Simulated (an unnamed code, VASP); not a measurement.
**One calculation of Cd, two programs**

INCAR

```
ALGO = Normal
EDIFF = 1E-8
ENCUT = 400
GGA = PS
GGA_COMPAT = False
ISIF = 2
ISMEAR = -1
LASPH = True
LCHARG = False
LEFG = True
LREAL = False
LWAVE = False
NBANDS = 19
NELM = 120
PREC = Accurate
SIGMA = 0.05
```

File KPOINTS:

```
k-points
0
Gamma
  14 14 7
```

File POSCAR:

```
Cd
1.0
    2.9490837830      0.0000000000      0.0000000000
   -1.4745418915      2.5539814739      0.0000000000
    0.0000000000      0.0000000000      5.6176500000
Cd
2
Direct
    0.3333333333      0.6666666667      0.2500000000
    0.6666666667      0.3333333333      0.7500000000
```

Input for the unnamed code:

```yaml
crystal:
  lattice:
    - [2.949083783, 0.0, 0.0]
    - [-1.4745418915, 2.5539814739, 0.0]
    - [0.0, 0.0, 5.61765]
  atoms:
    - { symbol: Cd, position: [0.3333333333, 0.6666666667, 0.25] }
    - { symbol: Cd, position: [0.6666666667, 0.3333333333, 0.75] }
kpoints:
  mp_grid: { grid: [14, 14, 7] }
scf:
  occupations: { method: fermi_dirac, width: 0.05 }
hamiltonian:
  xc: pbesol
  pseudopotentials: { kind: all_electron, datasets: crystal }
output:
  forces: true
  stress: true
  eigenvalues: true
  efg: { contact_densities: true }
```

Change from the starting cell: equal xx and yy strain of -1 %.

Alike in both runs: task electric field gradients; functional PBEsol; k mesh 14 × 14 × 7; occupations fermi-dirac, width 0.05 eV; no spin polarisation.

|  | VASP | unnamed code |
| --- | --- | --- |
| version | VASP 6.6.1 | unnamed code |
| potentials or method | VASP PAW PBE potentials, release 64 (Cd), cutoff 400 eV | all-electron PAW with datasets made for the crystal, scalar-relativistic |

```csv
,VASP,unnamed code,unnamed code less VASP
pressure (GPa),-0.6,-0.1,+0.52
"traceless stress, the component that is largest in VASP (GPa)",-0.95,-0.79,+0.165
size of Vzz on the site where it differs most (V/Å²),91.5,85.7,-5.81
```

VASP's potentials were made for PBE, not for PBEsol. The unnamed code ran all-electron here, and VASP with PAW potentials.

Cost of the runs:

- unnamed code: 5.1 s of wall time on 1 thread of an Intel Xeon 6975P-C (Granite Rapids), started by `dft run input.yaml --threads 1 --pin off --max-ram 3072MiB --backend cpu --events-out ev --progress --plain --runs-dir out`.

Each time is that of a single run on a host shared with other jobs, which can slow it. A time includes anything else that the run computed. The unnamed code was a development build. These times show the scale of the cost.
